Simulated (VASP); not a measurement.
The system is CaO.

```
Ca O
1.0
     3.41540    0.00000    0.00000
    -1.70770    2.95782    0.00000
     0.00000    0.00000    5.57731
Ca O
2 2
Cartesian
  0.0000 0.0000 0.0000
  0.0000 0.0000 2.7887
  0.0000 1.9719 1.3943
  1.7077 0.9859 4.1830
```

* Program: VASP 6.6.1
* Task: relaxation of cell and atoms
* Functional: PBE
* Potentials or basis: VASP PAW PBE potentials, release 64 (Ca_sv, O)
* Cutoff: 600 eV
* k mesh: 9 × 9 × 6
* Occupations: gaussian, width 0.02 eV
* Spin: no spin polarisation

At the start: pressure 1.8 GPa; volume 14.09 Å³/atom.

Task: How do energy, volume and symmetry change on relaxing?

Result: Over 8 steps the energy falls by 38.7 meV/atom and the volume is 14.29 Å³/atom (+1.4 %); space group P6_3/mmc (No. 194, to 0.1 Å) before and after.

Step by step:
```
step  energy change (eV)  largest force (eV/Å)  pressure (GPa)  volume (Å³)
   1              0.0000                0.0000            1.84        56.34
   2             -0.1536                0.0000           -0.75        57.57
   3             -0.1540                0.0000           -0.65        57.51
   4             -0.1539                0.0000           -0.72        57.54
   5             -0.1547                0.0000            0.16        57.04
   6             -0.1547                0.0000           -0.04        57.16
   7             -0.1547                0.0000           -0.05        57.17
   8             -0.1548                0.0000           -0.02        57.15
```

Final structure:
```yaml
crystal:
  lattice:
    - [3.35058, 0.00000, 0.00000]
    - [-1.67529, 2.90169, 0.00000]
    - [0.00000, 0.00000, 5.87776]
  atoms:
    - { symbol: Ca, position: [0.00000, 0.00000, 0.00000] }
    - { symbol: Ca, position: [0.00000, 0.00000, 0.50000] }
    - { symbol: O, position: [0.33333, 0.66667, 0.25000] }
    - { symbol: O, position: [0.66667, 0.33333, 0.75000] }
```

Timing: the PBE cell relaxation behind this (4 atoms in its input) needed 1.9 min of wall time on one MPI rank of Intel Xeon 6975P-C (Granite Rapids). The command was `mpirun -np 1 vasp_std > vasp.out`. The host was shared with other jobs.
